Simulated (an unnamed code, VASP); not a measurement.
# HfSi3O2: VASP beside the unnamed code

```
CELL_PARAMETERS angstrom
5.80374 0.00000 0.00000
-2.90187 5.02619 0.00000
0.00000 0.00000 2.82077
ATOMIC_POSITIONS crystal
Hf 0.00000 0.00000 0.00000
Si 0.50000 0.00000 0.50000
Si 0.50000 0.50000 0.50000
Si 0.00000 0.50000 0.50000
O 0.33333 0.66667 0.00000
O 0.66667 0.33333 0.00000
```

Change from the starting cell: species swapped into the HoCo3B2 type (P6/mmm, No. 191).

Alike in both runs: functional PBE; k mesh 4 × 4 × 5; occupations gaussian, width 0.2 eV; no spin polarisation.

The unnamed code relaxed the structure, and its values are those at the end. VASP's run is a single point on that final structure, the one shown.

```csv
,VASP,unnamed code
version,VASP 6.6.1,unnamed code
potentials or method,"VASP PAW PBE potentials, release 64 (Hf_pv, Si, O)","scalar-relativistic, plane waves, PAW"
plane-wave cutoff (eV),600,420
valence electrons in the cell,34,50
```

VASP gave:

```
gap on the k mesh at the Fermi level (eV) : none
pressure (GPa)                            : -0.1
```

Task: What did the unnamed code give for the same quantities?

Result: gap on the k mesh at the Fermi level (eV): none; pressure (GPa): 0.1.

A gap of «none» marks a metal or a gap that the smearing closes. VASP's potentials hold 34 valence electrons a cell and the unnamed code's 50, so a difference there can come from the potentials and not from the codes.

The k mesh is coarse, so the values compare programs but aren't converged. Neither program's run includes spin-orbit coupling.

Cost of the runs:

- unnamed code: 11 s of wall time on 1 thread of an Intel Xeon 6975P-C (Granite Rapids), started by `dft run input.yaml --threads 1 --pin off --max-ram 2560MiB --backend cpu --events-out ev --progress --plain --runs-dir out`.

Each run was timed once on a shared host, so it is rough. The unnamed code's time covers its whole relaxation, of 9 steps. The unnamed code was a development build. These times show the scale of the cost.
